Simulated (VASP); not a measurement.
Wanted: the native input for a VASP 6.6.1 run.

```yaml
Task: single point
Functional: PBE
Potentials_or_basis: VASP PAW PBE potentials, release 64 (Sb, Te, O)
Cutoff: 520 eV
k_mesh: 12 × 12 × 12
Occupations: gaussian, width 0.1 eV
Spin: no spin polarisation
Dipole_correction: no
Further_INCAR_settings: ALGO = Normal; EDIFF = 1e-06; NBANDS = 26
```

The structure of SbTe2O3 lies in POSCAR:

```
SbTe2O3
1.0
    2.7917735729      1.6118312238      4.0642747319
   -2.7917735729      1.6118312238      4.0642747319
    0.0000000000     -3.2236624477      4.0642747319
Sb Te O
1 2 3
Direct
    0.0000000000      0.0000000000      0.0000000000
    0.7156260087      0.7156260087      0.7156260087
    0.2843739913      0.2843739913      0.2843739913
    0.0000000000      0.0000000000      0.5000000000
    0.5000000000      0.0000000000      0.0000000000
    0.0000000000      0.5000000000      0.0000000000
```

The cell was generated, and may not be a known phase.

These files were run (other wordings do the same):

INCAR

```
  PREC = Accurate
  ENCUT = 520
  EDIFF = 1E-6
  ISMEAR = 0
  SIGMA = 0.1
  LREAL = False
  LASPH = True
  NELM = 100
  ALGO = Normal
  ISIF = 2
  LWAVE = False
  LCHARG = False
  GGA = PE
  NBANDS = 26
```

KPOINTS

```
Automatic mesh
0
Gamma
  12 12 12
```

Potentials or basis: VASP PAW PBE potentials, release 64 (Sb, Te, O).

Run with:

```sh
$ cat potpaw_PBE.64/Sb/POTCAR potpaw_PBE.64/Te/POTCAR potpaw_PBE.64/O/POTCAR > POTCAR
$ mpirun -np 1 vasp_std > vasp.out
```

It gave:

```yaml
Pressure: -0.5 GPa
Largest_force: 0.054 eV/Å
Band_gap_on_the_k_mesh: zero (an odd number of electrons rules out a gap without spin polarisation)
```

Caveat: spin-orbit coupling is left out, which moves the levels of the heavy elements; an odd number of electrons without spin polarisation forces a metal; a magnetic or distorted state may lie lower.

Run time: 5.7 min on 1 thread of Intel(R) Xeon(R) 6975P-C (Granite Rapids), on a shared host, peak memory 0.6 GiB.
